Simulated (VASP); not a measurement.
Input of a VASP 6.6.1 run:

The input INCAR:

```
ALGO = Normal
EDIFF = 1E-6
ENCUT = 500
GGA = PE
GGA_COMPAT = False
ISIF = 2
ISMEAR = 0
IVDW = 12
LASPH = True
LCHARG = False
LREAL = False
LWAVE = False
NBANDS = 20
NELM = 120
PREC = Accurate
SIGMA = 0.05
```

The input KPOINTS:

```
k-points
0
Gamma
  12 12 6
```

File POSCAR:

```
SnS2
1.0
    3.6697414776      0.0000000000      0.0000000000
   -1.8348707388      3.1145275580      0.0000000000
    0.0000000000      0.0000000000      5.7999210185
Sn S
1 2
Direct
    0.0000000000      0.0000000000      0.0000000000
    0.6666666667      0.3333333333      0.2548559188
    0.3333333333      0.6666666667      0.7451440812
```

Potentials or basis: VASP PAW PBE potentials, release 64 (Sn_d, S).

Run with:

```bash
$ cat potpaw_PBE.64/Sn_d/POTCAR potpaw_PBE.64/S/POTCAR > POTCAR
$ mpirun -np 1 vasp_std > vasp.out
```

Problem. What does it give for the pressure?

Solution. 1.6 GPa.

Problem. What does it give for the dispersion energy per atom?

Solution. -0.335 eV.

Problem. What does it give for the largest force?

Solution. 0.126 eV/Å.

Stress tensor (GPa, compression positive):
```
 0.94  0.00  0.00
 0.00  2.92 -0.16
 0.00 -0.16  1.06
```

Caveat: the cell differs from its parent crystal (strain -0.0200 x Voigt [0, 1, 0, 0, 0, 0]).

Time and hardware: the PBE+D3(BJ) single point behind this (3 atoms in its input) took 2.4 min of wall time on one MPI rank of virtual AMD Turin. The host was shared with other jobs, which can slow a run.
